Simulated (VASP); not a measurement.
# WS2 (P6_3/mmc) in VASP: settings compared, part 2 of 2

VASP 6.6.1. Earlier steps stand in the parts before.

### Step 3. Single point, PBE0

Contents of POSCAR:

```
WS2
1.0
    3.1699447091      0.0000000000      0.0000000000
   -1.5849723546      2.7452526467      0.0000000000
    0.0000000000      0.0000000000     12.4911158352
W S
2 4
Direct
    0.3333333333      0.6666666667      0.2500000000
    0.6666666667      0.3333333333      0.7500000000
    0.3333333333      0.6666666667      0.6248924628
    0.6666666667      0.3333333333      0.1248924628
    0.3333333333      0.6666666667      0.8751075372
    0.6666666667      0.3333333333      0.3751075372
```

Contents of INCAR.step1:

```
SYSTEM = WS2
  PREC = Accurate
  ENCUT = 520
  EDIFF = 1E-5
  ISMEAR = 0
  SIGMA = 0.01
  LREAL = .FALSE.
  LASPH = .TRUE.
  NELM = 100
  ALGO = Normal
  ISIF = 2
  LWAVE = .TRUE.
  NBANDS = 35
  GGA = PE
  KPAR = 4
```

Contents of INCAR.step2:

```
SYSTEM = WS2
  PREC = Accurate
  ENCUT = 520
  EDIFF = 1E-7
  ISMEAR = 0
  SIGMA = 0.01
  LREAL = .FALSE.
  LASPH = .TRUE.
  NELM = 100
  ALGO = Normal
  ISIF = 2
  LWAVE = .FALSE.
  LCHARG = .TRUE.
  GGA = PE
  LHFCALC = .TRUE.
  AEXX = 0.25
  PRECFOCK = Fast
  LVHAR = .TRUE.
  NBANDS = 35
  ISTART = 1
  KPAR = 4
```

Contents of KPOINTS:

```
regular mesh
0
G
  6 6 2
  0 0 0
```

Potentials or basis: VASP PAW PBE potentials, release 64 (W_sv, S).

Command:

```bash
> cat potpaw_PBE.64/W_sv/POTCAR potpaw_PBE.64/S/POTCAR > POTCAR
> cp INCAR.step1 INCAR
> mpirun -np 4 vasp_std > vasp.out
> cp INCAR.step2 INCAR
> mpirun -np 4 vasp_std > vasp.out
```

OUTCAR:

```text
SYSTEM = WS2
   PREC = Accurate
   ENCUT = 520
   EDIFF = 1E-7
   ISMEAR = 0
   LREAL = .FALSE.
   LASPH = .TRUE.
   NELM = 100
   ISIF = 2
   GGA = PE
   LHFCALC = .TRUE.
   AEXX = 0.25
   PRECFOCK = Fast
   ISTART = 1

 ion  position               nearest neighbor table
   1  0.333  0.667  0.250-   4 2.41   6 2.41   4 2.41   6 2.41   4 2.41   6 2.41
   2  0.667  0.333  0.750-   3 2.41   5 2.41   3 2.41   5 2.41   3 2.41   5 2.41
   3  0.333  0.667  0.625-   2 2.41   2 2.41   2 2.41
   4  0.667  0.333  0.125-   1 2.41   1 2.41   1 2.41
   5  0.333  0.667  0.875-   2 2.41   2 2.41   2 2.41
   6  0.667  0.333  0.375-   1 2.41   1 2.41   1 2.41

  LATTYP: Found a hexagonal cell.
 ALAT       =     3.1699447091
 C/A-ratio  =     3.9404838196

  Lattice vectors:

 A1 = (   3.1699447091,   0.0000000000,   0.0000000000)
 A2 = (  -1.5849723546,   2.7452526467,   0.0000000000)
 A3 = (   0.0000000000,   0.0000000000,  12.4911158352)

Analysis of symmetry for initial positions (statically):
=====================================================================
 Subroutine PRICEL returns:
 Original cell was already a primitive cell.

 Routine SETGRP: Setting up the symmetry group for a
 hexagonal supercell.

 Subroutine GETGRP returns: Found 24 space group operations
 (whereof 12 operations were pure point group operations)
 out of a pool of 24 trial point group operations.

The static configuration has the point symmetry D_3d.
 The point group associated with its full space group is D_6h.

Analysis of symmetry for dynamics (positions and initial velocities):
=====================================================================
 Subroutine PRICEL returns:
 Original cell was already a primitive cell.

 Routine SETGRP: Setting up the symmetry group for a
 hexagonal supercell.

 Subroutine GETGRP returns: Found 24 space group operations
 (whereof 12 operations were pure point group operations)
 out of a pool of 24 trial point group operations.

The dynamic configuration has the point symmetry D_3d.
 The point group associated with its full space group is D_6h.

 Subroutine INISYM returns: Found 24 space group operations
 (whereof 12 operations are pure point group operations),
 and found     1 'primitive' translations

----------------------------------------------------------------------------------------

                                     Primitive cell

  volume of cell :     108.7014

  direct lattice vectors                    reciprocal lattice vectors
     3.169944709  0.000000000  0.000000000     0.315462916  0.182132599  0.000000000
    -1.584972355  2.745252647  0.000000000     0.000000000  0.364265198  0.000000000
     0.000000000  0.000000000 12.491115835     0.000000000  0.000000000  0.080056899

  length of vectors
     3.169944709  3.169944709 12.491115835     0.364265198  0.364265198  0.080056899

  position of ions in fractional coordinates (direct lattice)
     0.333333333  0.666666667  0.250000000
[... 53 lines left out ...]
  0.500000  0.000000  0.500000      3.000000
  0.166667  0.166667  0.500000      6.000000
  0.333333  0.166667  0.500000     12.000000
  0.333333  0.333333  0.500000      2.000000
   k-points           NKPTS =     14   k-points in BZ     NKDIM =     72   number of bands    NBANDS=     35
   number of dos      NEDOS =    301   number of ions     NIONS =      6
   total plane-waves  NPLWV =  55296
   dimension x,y,z NGX =    24 NGY =   24 NGZ =   96
   dimension x,y,z NGXF=    48 NGYF=   48 NGZF=  192
   ions per type =               2   4
   NGX,Y,Z   is equivalent  to a cutoff of  12.59, 12.59, 12.78 a.u.
   NGXF,Y,Z  is equivalent  to a cutoff of  25.17, 25.17, 25.55 a.u.
 SYSTEM =  WS2
   PREC   = accura    normal or accurate (medium, high low for compatibility)
   ISTART =      1    job   : 0-new  1-cont  2-samecut
   ICHARG =      0    charge: 1-file 2-atom 10-const
   ISPIN  =      1    spin polarized calculation?
   LNONCOLLINEAR =      F non collinear calculations
   LSORBIT =      F    spin-orbit coupling
   LASPH  =      T    aspherical Exc in radial PAW
   ENCUT  =  520.0 eV  38.22 Ry    6.18 a.u.   5.89  5.89 23.23*2*pi/ulx,y,z
   NELM   =    100;   NELMIN=  2; NELMDL=  0     # of ELM steps
   EDIFF  = 0.1E-06   stopping-criterion for ELM
   LREAL  =      F    real-space projection
   EDIFFG = 0.1E-05   stopping-criterion for IOM
   NSW    =      0    number of steps for IOM
   IBRION =     -1    ionic relax: 0-MD 1-quasi-New 2-CG
   NFREE  =      0    steps in history (QN), initial steepest desc. (CG)
   ISIF   =      2    stress and relaxation
   ISYM   =      3    0-nonsym 1-usesym 2-fastsym
   POTIM  = 0.5000    time-step for ionic-motion
   TEBEG  =    0.0;   TEEND  =   0.0 temperature during run
   PSTRESS=    0.0 pullay stress
   NELECT =      52.0000    total number of electrons
   NUPDOWN=      -1.0000    fix difference up-down
   EMIN   =  10.00;   EMAX   =-10.00  energy-range for DOS
   EFERMI =   0.00;   METHOD = LEGACY
   ISMEAR =     0;   SIGMA  =   0.01  broadening in eV -4-tet -1-fermi 0-gaus
   EFERMI_NEDOS =   21; number of points for ismear=-14 and -15
   IALGO  =     38    algorithm
   IMIX   =      1    mixing-type and parameters
     AMIX     =   0.40;   BMIX     =  1.00
     AMIX_MAG =   1.60;   BMIX_MAG =  1.00
  volume/ion in A,a.u.               =      18.12       122.26
  Fermi-wavevector in a.u.,A,eV,Ry     =   1.280356  2.419523 22.304200  1.639312
  Thomas-Fermi vector in A             =   2.412789
   LORBIT       =      0    0 simple, 1 ext, 2 COOP (PROOUT), +10 PAW based schemes
   GGA     = PE    functional components
   LHFCALC =     T    Hartree Fock is set to
   PRECFOCK=fast      Normal, Fast or Accurate (Low or Medium for compatibility)
   ENCUT4O =  -1.0   cutoff for four orbital integrals eV
   NKREDX  =     1    reduce k-point grid by
   NKREDY  =     1    reduce k-point grid by
   NKREDZ  =     1    reduce k-point grid by
   AEXX    =    0.2500 exact exchange contribution
   HFSCREEN=    0.0000 screening length (either q_TF or 0.3 A-1)
   HFSCREENC=   0.0000 screening length for correlation (either q_TF or 0.3 A-1)
   ENCUTFOCK=  -1.0 apply spherical cutoff to Coloumb kernel
   IVDW    =     0    specifies the selected vdW correction
   LEPSILON=     F    determine dielectric tensor
   LRPA    =     F    only Hartree local field effects (RPA)
 non-spin polarized calculation
 Gauss-broadening in eV      SIGMA  =   0.01
  energy-cutoff  :      520.00
  volume of cell :      108.70
 maximum number of plane-waves:      2947
 NGX is ok and might be reduce to    24

 number of electron      52.0000003 magnetization

 Free energy of the ion-electron system (eV)
  ---------------------------------------------------
  ext. energy  EPLUGINS =         0.00000000
  ---------------------------------------------------
  free energy    TOTEN  =       -60.69829037 eV

  energy without entropy =      -60.69829037  energy(sigma->0) =      -60.69829037

 E-fermi :   6.5732     XC(G=0):  -8.5201

 val. band max:        6.4925034261   @ k =   0.0000   0.0000   0.0000
 cond. band min:       8.7709579989   @ k =   0.1667   0.1667   0.0000
 fundamental gap:      2.2784545728
 Fermi energy:         6.5731537221

 k-point     1 :       0.0000    0.0000    0.0000
  band No.  band energies     occupation
      1     -72.2442      2.00000
      2     -72.2441      2.00000
      3     -35.0368      2.00000
      4     -35.0368      2.00000
      5     -34.8304      2.00000
      6     -34.8304      2.00000
[... 521 lines left out ...]
     34      13.0415      0.00000
     35      14.6843      0.00000

------------------------ aborting loop because EDIFF is reached ----------------------------------------

  FORCE on cell =-STRESS in cart. coord.  units (eV):
  Direction    XX          YY          ZZ          XY          YZ          ZX
  --------------------------------------------------------------------------------------
  -------------------------------------------------------------------------------------
  Total       -1.4577025     -1.4577025     -0.6431063      0.0000000     -0.0000000     -0.0000000
  in kB      -21.4854396    -21.4854396     -9.4789029      0.0000000     -0.0000000     -0.0000000
  external PRESSURE =     -17.4832607 kB  Pullay stress =       0.0000000 kB

 VOLUME and BASIS-vectors are now :
 -----------------------------------------------------------------------------
  energy-cutoff  :      520.00
  volume of cell :      108.70
      direct lattice vectors                 reciprocal lattice vectors
     3.169944709  0.000000000  0.000000000     0.315462916  0.182132599  0.000000000
    -1.584972355  2.745252647  0.000000000     0.000000000  0.364265198  0.000000000
     0.000000000  0.000000000 12.491115835     0.000000000  0.000000000  0.080056899

 POSITION                                       TOTAL-FORCE (eV/Angst)
 -----------------------------------------------------------------------------------
     -0.00000      1.83017      3.12278         0.000000     -0.000000      0.000000
      1.58497      0.91508      9.36834        -0.000000      0.000000      0.000000
     -0.00000      1.83017      7.80560         0.000000     -0.000000      0.323550
      1.58497      0.91508      1.56005        -0.000000      0.000000      0.323550
     -0.00000      1.83017     10.93107         0.000000     -0.000000     -0.323550
      1.58497      0.91508      4.68551        -0.000000      0.000000     -0.323550
 -----------------------------------------------------------------------------------
    total drift:                                0.000000     -0.000000      0.000000

  FREE ENERGIE OF THE ION-ELECTRON SYSTEM (eV)
  ---------------------------------------------------
  free  energy   TOTEN  =       -60.6982903742 eV

  energy  without entropy=      -60.6982903742  energy(sigma->0) =      -60.69829037
```

It took 13 min on 4 MPI ranks of Intel Xeon 6975P-C (Granite Rapids), shared host; peak memory 0.28 GiB.

Results:

```
Free energy            : -60.6983 eV
Pressure               : -1.7 GPa
Largest force          : 0.324 eV/Å
Band gap on the k mesh : 2.28 eV (least direct gap 2.95 eV)
```

Forces on the atoms (eV/Å):
```
W    0.000  0.000  0.000
W    0.000  0.000  0.000
S    0.000  0.000  0.324
S    0.000  0.000  0.324
S    0.000  0.000 -0.324
S    0.000  0.000 -0.324
```

Stress tensor (GPa, compression positive):
```
-2.15  0.00  0.00
 0.00 -2.15  0.00
 0.00  0.00 -0.95
```

Caveat: the PAW data sets were made with another functional, which shifts forces and pressure a little; spin-orbit coupling is left out, which moves the levels of the heavy elements; this functional lacks dispersion, which binds layers or chains, so the pressure and a relaxed spacing across them are unreliable.

### Step 4. Single point, r2SCAN0

POSCAR is that of step 3.

Contents of INCAR.step1:

```
SYSTEM = WS2
PREC     = Accurate       ! precision mode
ENCUT    = 520            ! plane-wave cutoff, eV
EDIFF    = 1E-5           ! SCF threshold, eV
ISMEAR   = 0              ! smearing method
SIGMA    = 0.01           ! smearing width, eV
LREAL    = .FALSE.        ! projectors in reciprocal space
LASPH    = .TRUE.         ! aspherical terms in the spheres
NELM     = 80             ! most SCF steps
ALGO     = Normal         ! electronic algorithm
ISIF     = 2              ! what is computed and relaxed
LWAVE    = .TRUE.         ! write WAVECAR
NBANDS   = 35             ! bands
GGA      = PE             ! functional
KPAR     = 4
```

Contents of INCAR.step2:

```
SYSTEM = WS2
PREC     = Accurate       ! precision mode
ENCUT    = 520            ! plane-wave cutoff, eV
EDIFF    = 1E-6           ! SCF threshold, eV
ISMEAR   = 0              ! smearing method
SIGMA    = 0.01           ! smearing width, eV
LREAL    = .FALSE.        ! projectors in reciprocal space
LASPH    = .TRUE.         ! aspherical terms in the spheres
NELM     = 80             ! most SCF steps
ALGO     = Normal         ! electronic algorithm
ISIF     = 2              ! what is computed and relaxed
LWAVE    = .FALSE.        ! write WAVECAR
LCHARG   = .TRUE.         ! write CHGCAR
METAGGA  = R2SCAN         ! meta-GGA
LHFCALC  = .TRUE.         ! exact exchange
AEXX     = 0.25           ! exact-exchange fraction
LMIXTAU  = .TRUE.       
PRECFOCK = Fast         
LVHAR    = .TRUE.       
NBANDS   = 35             ! bands
ISTART   = 1            
KPAR     = 4
```

KPOINTS is that of step 3.

Potentials or basis: VASP PAW PBE potentials, release 64 (W_sv, S).

Command:

```bash
> cat potpaw_PBE.64/W_sv/POTCAR potpaw_PBE.64/S/POTCAR > POTCAR
> cp INCAR.step1 INCAR
> mpirun -np 4 vasp_std > vasp.out
> cp INCAR.step2 INCAR
> mpirun -np 4 vasp_std > vasp.out
```

OUTCAR:

```text
SYSTEM = WS2
   PREC = Accurate
   ENCUT = 520
   EDIFF = 1E-6
   ISMEAR = 0
   LREAL = .FALSE.
   LASPH = .TRUE.
   NELM = 80
   ISIF = 2
   METAGGA = R2SCAN
   LHFCALC = .TRUE.
   AEXX = 0.25
   PRECFOCK = Fast
   ISTART = 1

 ion  position               nearest neighbor table
   1  0.333  0.667  0.250-   4 2.41   6 2.41   4 2.41   6 2.41   4 2.41   6 2.41
   2  0.667  0.333  0.750-   3 2.41   5 2.41   3 2.41   5 2.41   3 2.41   5 2.41
   3  0.333  0.667  0.625-   2 2.41   2 2.41   2 2.41
   4  0.667  0.333  0.125-   1 2.41   1 2.41   1 2.41
   5  0.333  0.667  0.875-   2 2.41   2 2.41   2 2.41
   6  0.667  0.333  0.375-   1 2.41   1 2.41   1 2.41

  LATTYP: Found a hexagonal cell.
 ALAT       =     3.1699447091
 C/A-ratio  =     3.9404838196

  Lattice vectors:

 A1 = (   3.1699447091,   0.0000000000,   0.0000000000)
 A2 = (  -1.5849723546,   2.7452526467,   0.0000000000)
 A3 = (   0.0000000000,   0.0000000000,  12.4911158352)

Analysis of symmetry for initial positions (statically):
=====================================================================
 Subroutine PRICEL returns:
 Original cell was already a primitive cell.
[... 181 lines left out ...]
 cond. band min:       8.7609867461   @ k =   0.1667   0.1667   0.0000
 fundamental gap:      2.3551798170
 Fermi energy:         6.5365384242

 k-point     1 :       0.0000    0.0000    0.0000
  band No.  band energies     occupation
      1     -73.7201      2.00000
      2     -73.7200      2.00000
      3     -36.0376      2.00000
      4     -36.0375      2.00000
      5     -35.8239      2.00000
      6     -35.8239      2.00000
[... 521 lines left out ...]
     34      13.1539      0.00000
     35      14.8634      0.00000

------------------------ aborting loop because EDIFF is reached ----------------------------------------

  FORCE on cell =-STRESS in cart. coord.  units (eV):
  Direction    XX          YY          ZZ          XY          YZ          ZX
  --------------------------------------------------------------------------------------
  -------------------------------------------------------------------------------------
  Total       -1.7993230     -1.7993230     -1.7634976      0.0000000      0.0000000      0.0000000
  in kB      -26.5206691    -26.5206691    -25.9926298      0.0000000      0.0000000      0.0000000
  external PRESSURE =     -26.3446560 kB  Pullay stress =       0.0000000 kB

 VOLUME and BASIS-vectors are now :
 -----------------------------------------------------------------------------
  energy-cutoff  :      520.00
  volume of cell :      108.70
      direct lattice vectors                 reciprocal lattice vectors
     3.169944709  0.000000000  0.000000000     0.315462916  0.182132599  0.000000000
    -1.584972355  2.745252647  0.000000000     0.000000000  0.364265198  0.000000000
     0.000000000  0.000000000 12.491115835     0.000000000  0.000000000  0.080056899

 POSITION                                       TOTAL-FORCE (eV/Angst)
 -----------------------------------------------------------------------------------
     -0.00000      1.83017      3.12278         0.000000      0.000000      0.000000
      1.58497      0.91508      9.36834        -0.000000     -0.000000      0.000000
     -0.00000      1.83017      7.80560        -0.000000      0.000000      0.440713
      1.58497      0.91508      1.56005         0.000000      0.000000      0.440713
     -0.00000      1.83017     10.93107        -0.000000     -0.000000     -0.440713
      1.58497      0.91508      4.68551         0.000000     -0.000000     -0.440713
 -----------------------------------------------------------------------------------
    total drift:                               -0.000000      0.000000     -0.000000

  FREE ENERGIE OF THE ION-ELECTRON SYSTEM (eV)
  ---------------------------------------------------
  free  energy   TOTEN  =      -131.1555579272 eV

  energy  without entropy=     -131.1555579272  energy(sigma->0) =     -131.15555793
```

OUTCAR.step1:

```text
SYSTEM = WS2
   PREC = Accurate
   ENCUT = 520
   EDIFF = 1E-5
   ISMEAR = 0
   LREAL = .FALSE.
   LASPH = .TRUE.
   NELM = 80
[... 758 lines left out ...]
      1.58497      0.91508      1.56005         0.000000     -0.000000     -0.203752
     -0.00000      1.83017     10.93107        -0.000000     -0.000000      0.203752
      1.58497      0.91508      4.68551         0.000000     -0.000000      0.203752
 -----------------------------------------------------------------------------------
    total drift:                               -0.000000      0.000000     -0.000000

  FREE ENERGIE OF THE ION-ELECTRON SYSTEM (eV)
  ---------------------------------------------------
  free  energy   TOTEN  =       -47.2662615913 eV

  energy  without entropy=      -47.2662615913  energy(sigma->0) =      -47.26626159
```

OSZICAR.step1:

```text
N       E                     dE             d eps       ncg     rms          rms(c)
DAV:   1     0.511796007455E+03    0.51180E+03   -0.28337E+04  1052   0.147E+03
DAV:   2    -0.167679153958E+02   -0.52856E+03   -0.51009E+03  1152   0.404E+02
DAV:   3    -0.491817685661E+02   -0.32414E+02   -0.31808E+02  1229   0.961E+01
DAV:   4    -0.499668322525E+02   -0.78506E+00   -0.78200E+00  1176   0.158E+01
DAV:   5    -0.499832884111E+02   -0.16456E-01   -0.16444E-01  1198   0.238E+00    0.380E+01
DAV:   6    -0.476229659409E+02    0.23603E+01   -0.83962E+00  1112   0.193E+01    0.164E+01
DAV:   7    -0.474003429358E+02    0.22262E+00   -0.24732E+00  1077   0.829E+00    0.670E+00
DAV:   8    -0.472665293118E+02    0.13381E+00   -0.38358E-01  1156   0.425E+00    0.209E+00
DAV:   9    -0.472687442376E+02   -0.22149E-02   -0.45424E-02  1168   0.112E+00    0.113E+00
DAV:  10    -0.472667228043E+02    0.20214E-02   -0.24031E-02  1167   0.984E-01    0.381E-01
DAV:  11    -0.472662368006E+02    0.48600E-03   -0.41312E-03  1083   0.381E-01    0.173E-01
DAV:  12    -0.472662303379E+02    0.64627E-05   -0.17328E-04  1053   0.712E-02    0.690E-02
DAV:  13    -0.472662590378E+02   -0.28700E-04   -0.30864E-05   955   0.329E-02    0.525E-02
DAV:  14    -0.472662615913E+02   -0.25535E-05   -0.17418E-05   799   0.260E-02
   1 F= -.47266262E+02 E0= -.47266262E+02  d E =-.246845E-49
```

Run time: 10 min. Hardware: 4 MPI ranks of Intel Xeon 6975P-C (Granite Rapids), shared host; peak memory 0.29 GiB.

Results:

```yaml
Free_energy: -131.1556 eV
Pressure: -2.6 GPa
Largest_force: 0.441 eV/Å
Band_gap_on_the_k_mesh: 2.36 eV (least direct gap 3.01 eV)
```

Forces in eV/Å, atoms in the order of the input:
```
W    0.000  0.000  0.000
W    0.000  0.000  0.000
S    0.000  0.000  0.441
S    0.000  0.000  0.441
S    0.000  0.000 -0.441
S    0.000  0.000 -0.441
```

Caveat: the PAW data sets were made with another functional, which shifts forces and pressure a little; spin-orbit coupling is left out, which moves the levels of the heavy elements. A k mesh can miss the band edges.

### Step 5. The runs side by side

| level | screening parameter | gap on the mesh (eV) | pressure (GPa) | largest force (eV/Å) |
| --- | --- | --- | --- | --- |
| HSE06 | 0.2079 1/Å | 1.60 | -1.7 | 0.34 |
| PBE0 | - | 2.28 | -1.7 | 0.32 |
| r2SCAN0 | - | 2.36 | -2.6 | 0.44 |

Alike in all rows: task single point; potentials or basis VASP PAW PBE potentials, release 64 (W_sv, S); no spin polarisation; cell as given; k mesh 6 × 6 × 2; cutoff (eV) 520; smearing gaussian 0.01 eV.

On the cell as given the gap runs from 1.60 eV (HSE06) to 2.36 eV (r2SCAN0). The pressure there spans -2.6 GPa (r2SCAN0) to -1.7 GPa (HSE06); a positive pressure means that this level wants a larger cell, a negative one a smaller.

Caveats: the PAW data sets were made with another functional, which shifts forces and pressure a little; spin-orbit coupling is left out, which moves the levels of the heavy elements; this functional lacks dispersion, which binds layers or chains, so the pressure and a relaxed spacing across them are unreliable (at least some runs).

Absolute energies hang on the potentials; compare differences alone.
